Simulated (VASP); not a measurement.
# SiGe4 in VASP: single point with PBE

Aim: the single point of SiGe4 with PBE.

Program: VASP 6.6.1. These are calculated values, not measurements. Logs are shortened: lines on timing, memory, paths and dates and some standing lists are left out, and cuts for length are marked.

**1. The cell of the first run**

The cell holds a slab with vacuum, 5 atoms: a = 4.074 Å, b = 4.074 Å, c = 19.740 Å, α = 90.00°, β = 90.00°, γ = 120.00°.

**2. Single point, PBE**

The input, INCAR:

```
PREC = Accurate ; ENCUT = 410
EDIFF = 1E-6 ; ISMEAR = 0
SIGMA = 0.1 ; LREAL = False
LASPH = True ; NELM = 120
ALGO = Normal ; ISIF = 2
LWAVE = False ; LCHARG = False
LDIPOL = True ; IDIPOL = 3
DIPOL = 0.5 0.5 0.351 ; GGA = PE
NBANDS = 38 ; GGA_COMPAT = False
NELMDL = -8
```

The input, KPOINTS:

```
regular mesh
0
Gamma
  9 9 1
```

The input, POSCAR:

```
SiGe4
1.0
    4.0740542171      0.0000000000      0.0000000000
   -2.0370271085      3.5282344484      0.0000000000
    0.0000000000      0.0000000000     19.7403205846
Ge Si
4 1
Direct
    0.3333333334      0.6666666667      0.2026309544
    0.0000000000      0.0000000000      0.2447585800
    0.0000000000      0.0000000000      0.3792011874
    0.6666666667      0.3333333333      0.4174360061
    0.8888888889      0.7777777778      0.5109770463
```

Potentials or basis: VASP PAW PBE potentials, release 64 (Ge_d, Si).

Started as:

```sh
> cat potpaw_PBE.64/Ge_d/POTCAR potpaw_PBE.64/Si/POTCAR > POTCAR
> mpirun -np 1 vasp_std > vasp.out
```

OUTCAR:

```text
PREC = Accurate
   ENCUT = 410
   EDIFF = 1E-6
   ISMEAR = 0
   LREAL = False
   LASPH = True
   NELM = 120
   ISIF = 2
   GGA = PE
   NELMDL = -8

 ion  position               nearest neighbor table
   1  0.333  0.667  0.203-   2 2.49   2 2.49   2 2.49
   2  0.000  0.000  0.245-   1 2.49   1 2.49   1 2.49   3 2.65
   3  0.000  0.000  0.379-   4 2.47   4 2.47   4 2.47   2 2.65   5 2.72
   4  0.667  0.333  0.417-   5 2.42   3 2.47   3 2.47   3 2.47
   5  0.889  0.778  0.511-   4 2.42   3 2.72

  LATTYP: Found a hexagonal cell.
 ALAT       =     4.0740542171
 C/A-ratio  =     4.8453750325

  Lattice vectors:

 A1 = (   4.0740542171,   0.0000000000,   0.0000000000)
 A2 = (  -2.0370271085,   3.5282344484,   0.0000000000)
 A3 = (   0.0000000000,   0.0000000000,  19.7403205846)

Analysis of symmetry for initial positions (statically):
=====================================================================
 Subroutine PRICEL returns:
 Original cell was already a primitive cell.

 Routine SETGRP: Setting up the symmetry group for a
 hexagonal supercell.

 Subroutine GETGRP returns: Found  2 space group operations
 (whereof  2 operations were pure point group operations)
 out of a pool of 24 trial point group operations.

The static configuration has the point symmetry C_1h.

Analysis of symmetry for dynamics (positions and initial velocities):
=====================================================================
 Subroutine PRICEL returns:
 Original cell was already a primitive cell.

 Routine SETGRP: Setting up the symmetry group for a
 hexagonal supercell.

 Subroutine GETGRP returns: Found  2 space group operations
 (whereof  2 operations were pure point group operations)
 out of a pool of 24 trial point group operations.

The dynamic configuration has the point symmetry C_1h.

 Subroutine INISYM returns: Found  2 space group operations
 (whereof  2 operations are pure point group operations),
 and found     1 'primitive' translations

----------------------------------------------------------------------------------------

                                     Primitive cell

  volume of cell :     283.7517

  direct lattice vectors                    reciprocal lattice vectors
     4.074054217  0.000000000  0.000000000     0.245455742  0.141713939  0.000000000
    -2.037027108  3.528234448  0.000000000     0.000000000  0.283427877  0.000000000
     0.000000000  0.000000000 19.740320585     0.000000000  0.000000000  0.050657739

  length of vectors
     4.074054217  4.074054217 19.740320585     0.283427877  0.283427877  0.050657739

  position of ions in fractional coordinates (direct lattice)
     0.333333333  0.666666667  0.202630954
     0.000000000  0.000000000  0.244758580
     0.000000000  0.000000000  0.379201187
     0.666666667  0.333333333  0.417436006
     0.888888889  0.777777778  0.510977046

  ion indices of the primitive-cell ions
   primitive index   ion index
                 1           1
                 2           2
                 3           3
                 4           4
                 5           5

----------------------------------------------------------------------------------------

 KPOINTS: regular mesh

Automatic generation of k-mesh.
 Grid dimensions read from file:
 generate k-points for:    9    9    1

 Generating k-lattice:

  Cartesian coordinates                     Fractional coordinates (reciprocal lattice)
     0.027272860  0.015745993  0.000000000     0.111111111 -0.000000000  0.000000000
     0.000000000  0.031491986  0.000000000     0.000000000  0.111111111  0.000000000
     0.000000000  0.000000000  0.050657739     0.000000000  0.000000000  1.000000000

  Length of vectors
     0.031491986  0.031491986  0.050657739

  Shift w.r.t. Gamma in fractional coordinates (k-lattice)
     0.000000000  0.000000000  0.000000000

 Subroutine IBZKPT returns following result:
 ===========================================

 Found     25 irreducible k-points:

 Following reciprocal coordinates:
            Coordinates               Weight
  0.000000  0.000000  0.000000      1.000000
  0.111111 -0.000000  0.000000      4.000000
  0.000000  0.111111  0.000000      2.000000
  0.222222 -0.000000  0.000000      4.000000
  0.000000  0.222222  0.000000      2.000000
  0.333333  0.000000  0.000000      4.000000
[... 16 lines left out ...]
 -0.222222 -0.444444  0.000000      4.000000
  0.444444  0.333333  0.000000      4.000000
   k-points           NKPTS =     25   k-points in BZ     NKDIM =     25   number of bands    NBANDS=     38
   number of dos      NEDOS =    301   number of ions     NIONS =      5
   total plane-waves  NPLWV = 109760
   dimension x,y,z NGX =    28 NGY =   28 NGZ =  140
   dimension x,y,z NGXF=    56 NGYF=   56 NGZF=  280
   ions per type =               4   1
   NGX,Y,Z   is equivalent  to a cutoff of  11.43, 11.43, 11.79 a.u.
   NGXF,Y,Z  is equivalent  to a cutoff of  22.85, 22.85, 23.58 a.u.
 SYSTEM =  unknown system
   PREC   = accura    normal or accurate (medium, high low for compatibility)
   ISTART =      0    job   : 0-new  1-cont  2-samecut
   ICHARG =      2    charge: 1-file 2-atom 10-const
   ISPIN  =      1    spin polarized calculation?
   LNONCOLLINEAR =      F non collinear calculations
   LSORBIT =      F    spin-orbit coupling
   LASPH  =      T    aspherical Exc in radial PAW
   ENCUT  =  410.0 eV  30.13 Ry    5.49 a.u.   6.73  6.73 32.59*2*pi/ulx,y,z
   NELM   =    120;   NELMIN=  2; NELMDL= -8     # of ELM steps
   EDIFF  = 0.1E-05   stopping-criterion for ELM
   LREAL  =      F    real-space projection
   EDIFFG = 0.1E-04   stopping-criterion for IOM
   NSW    =      0    number of steps for IOM
   IBRION =     -1    ionic relax: 0-MD 1-quasi-New 2-CG
   NFREE  =      0    steps in history (QN), initial steepest desc. (CG)
   ISIF   =      2    stress and relaxation
   ISYM   =      2    0-nonsym 1-usesym 2-fastsym
   POTIM  = 0.5000    time-step for ionic-motion
   TEBEG  =    0.0;   TEEND  =   0.0 temperature during run
   PSTRESS=    0.0 pullay stress
   NELECT =      60.0000    total number of electrons
   NUPDOWN=      -1.0000    fix difference up-down
   EMIN   =  10.00;   EMAX   =-10.00  energy-range for DOS
   EFERMI =   0.00;   METHOD = LEGACY
   ISMEAR =     0;   SIGMA  =   0.10  broadening in eV -4-tet -1-fermi 0-gaus
   EFERMI_NEDOS =   21; number of points for ismear=-14 and -15
   IALGO  =     38    algorithm
   IMIX   =      4    mixing-type and parameters
     AMIX     =   0.40;   BMIX     =  1.00
     AMIX_MAG =   1.60;   BMIX_MAG =  1.00
  volume/ion in A,a.u.               =      56.75       382.97
  Fermi-wavevector in a.u.,A,eV,Ry     =   0.975317  1.843082 12.942449  0.951243
  Thomas-Fermi vector in A             =   2.105847
   LORBIT       =      0    0 simple, 1 ext, 2 COOP (PROOUT), +10 PAW based schemes
   GGA     = PE    functional components
   LHFCALC =     F    Hartree Fock is set to
   AEXX    =    0.0000 exact exchange contribution
   IVDW    =     0    specifies the selected vdW correction
   LEPSILON=     F    determine dielectric tensor
   LRPA    =     F    only Hartree local field effects (RPA)
 non-spin polarized calculation
 Gauss-broadening in eV      SIGMA  =   0.10
  energy-cutoff  :      410.00
  volume of cell :      283.75
 maximum number of plane-waves:      5381
   NGX = 13   NGY = 13   NGZ = 65

 dipolmoment           0.000000      0.000000      0.022242 electrons x Angstroem

 number of electron      59.9999983 magnetization

 dipolmoment           0.000000      0.000000     -0.021663 electrons x Angstroem

 Free energy of the ion-electron system (eV)
  ---------------------------------------------------
  ext. energy  EPLUGINS =         0.00000000
  ---------------------------------------------------
  free energy    TOTEN  =       -20.26060873 eV

  energy without entropy =      -20.24122125  energy(sigma->0) =      -20.25091499

 E-fermi :  -0.9835     XC(G=0):  -4.7687

 val. band max:       -0.9837235354   @ k =   0.4444   0.1111   0.0000
 cond. band min:      -0.9558821817   @ k =  -0.4444   0.2222   0.0000
 fundamental gap:      0.0278413537
 Fermi energy:        -0.9834656814

 k-point     1 :       0.0000    0.0000    0.0000
  band No.  band energies     occupation
      1     -25.7405      2.00000
      2     -25.7113      2.00000
      3     -25.6667      2.00000
      4     -25.6566      2.00000
      5     -25.6220      2.00000
      6     -25.5422      2.00000
[... 30 lines left out ...]
     37       3.0157      0.00000
     38       3.1096      0.00000

 k-point     2 :       0.1111   -0.0000    0.0000
  band No.  band energies     occupation
      1     -25.7443      2.00000
      2     -25.7149      2.00000
      3     -25.6608      2.00000
      4     -25.6505      2.00000
      5     -25.6228      2.00000
      6     -25.5451      2.00000
[... 30 lines left out ...]
     37       3.0850      0.00000
     38       3.2363      0.00000

 k-point     3 :       0.0000    0.1111    0.0000
  band No.  band energies     occupation
      1     -25.7424      2.00000
      2     -25.7179      2.00000
      3     -25.6572      2.00000
      4     -25.6518      2.00000
      5     -25.6237      2.00000
      6     -25.5462      2.00000
[... 30 lines left out ...]
     37       2.9529      0.00000
     38       3.2231      0.00000

 k-point     4 :       0.2222   -0.0000    0.0000
  band No.  band energies     occupation
      1     -25.7509      2.00000
      2     -25.7200      2.00000
      3     -25.6534      2.00000
      4     -25.6368      2.00000
      5     -25.6255      2.00000
      6     -25.5502      2.00000
[... 30 lines left out ...]
     37       3.6014      0.00000
     38       3.8050      0.00000
[... 703 lines left out ...]
      4     -25.6186      2.00000
      5     -25.5990      2.00000
      6     -25.5695      2.00000
[... 30 lines left out ...]
     37       4.1771      0.00000
     38       4.5820      0.00000

 k-point    23 :      -0.2222   -0.4444    0.0000
  band No.  band energies     occupation
      1     -25.7684      2.00000
      2     -25.7013      2.00000
      3     -25.6800      2.00000
      4     -25.6132      2.00000
      5     -25.5991      2.00000
      6     -25.5663      2.00000
[... 30 lines left out ...]
     37       4.2331      0.00000
     38       4.4065      0.00000

 k-point    24 :       0.4444    0.3333    0.0000
  band No.  band energies     occupation
      1     -25.7746      2.00000
      2     -25.6960      2.00000
      3     -25.6675      2.00000
      4     -25.6171      2.00000
      5     -25.6061      2.00000
      6     -25.5772      2.00000
[... 30 lines left out ...]
     37       4.1951      0.00000
     38       4.4602      0.00000

 [... further k-points ...]

------------------------ aborting loop because EDIFF is reached ----------------------------------------

 vacuum level on the upper side and lower side of the slab       (xc-potential included)        -0.302         0.012

  FORCE on cell =-STRESS in cart. coord.  units (eV):
  Direction    XX          YY          ZZ          XY          YZ          ZX
  --------------------------------------------------------------------------------------
  -------------------------------------------------------------------------------------
  Total       -1.6629921      0.5106293      0.2173093      0.0000000      0.4785208      0.0000000
  in kB       -9.3899292      2.8832208      1.2270169      0.0000000      2.7019228      0.0000000
  external PRESSURE =      -1.7598972 kB  Pullay stress =       0.0000000 kB

 VOLUME and BASIS-vectors are now :
 -----------------------------------------------------------------------------
  energy-cutoff  :      410.00
  volume of cell :      283.75
      direct lattice vectors                 reciprocal lattice vectors
     4.074054217  0.000000000  0.000000000     0.245455742  0.141713939  0.000000000
    -2.037027108  3.528234448  0.000000000     0.000000000  0.283427877  0.000000000
     0.000000000  0.000000000 19.740320585     0.000000000  0.000000000  0.050657739

 POSITION                                       TOTAL-FORCE (eV/Angst)
 -----------------------------------------------------------------------------------
      0.00000      2.35216      4.00000        -0.000000     -0.015113      0.131232
      0.00000      0.00000      4.83161        -0.000000     -0.080999     -0.107342
      0.00000      0.00000      7.48555         0.000000      0.397414     -0.850060
      2.03703      1.17608      8.24032        -0.000000     -0.538453      0.826805
      2.03703      2.74418     10.08685         0.000000      0.237150     -0.000636
 -----------------------------------------------------------------------------------
    total drift:                                0.000001      0.000145     -0.003040

  FREE ENERGIE OF THE ION-ELECTRON SYSTEM (eV)
  ---------------------------------------------------
  free  energy   TOTEN  =       -20.2606087349 eV

  energy  without entropy=      -20.2412212530  energy(sigma->0) =      -20.25091499

 vacuum level on the upper side and lower side of the slab         3.507         3.852
```

It took 4.5 min on 1 thread of Intel Xeon (Emerald Rapids), shared host; peak memory 0.4 GiB.

What came out:

| Item | Value |
| --- | --- |
| Free energy | -20.2606 eV |
| Largest force | 0.987 eV/Å |
| Band gap on the k mesh | zero (bands 30 and 31 overlap by 0.43 eV) |

Forces in eV/Å, atoms in the order of the input:
```
Ge   0.000 -0.015  0.131
Ge   0.000 -0.081 -0.107
Ge   0.000  0.397 -0.850
Ge   0.000 -0.538  0.827
Si   0.000  0.237 -0.001
```

The gap in the log of VASP goes by the Fermi energy; the results here count the filled bands.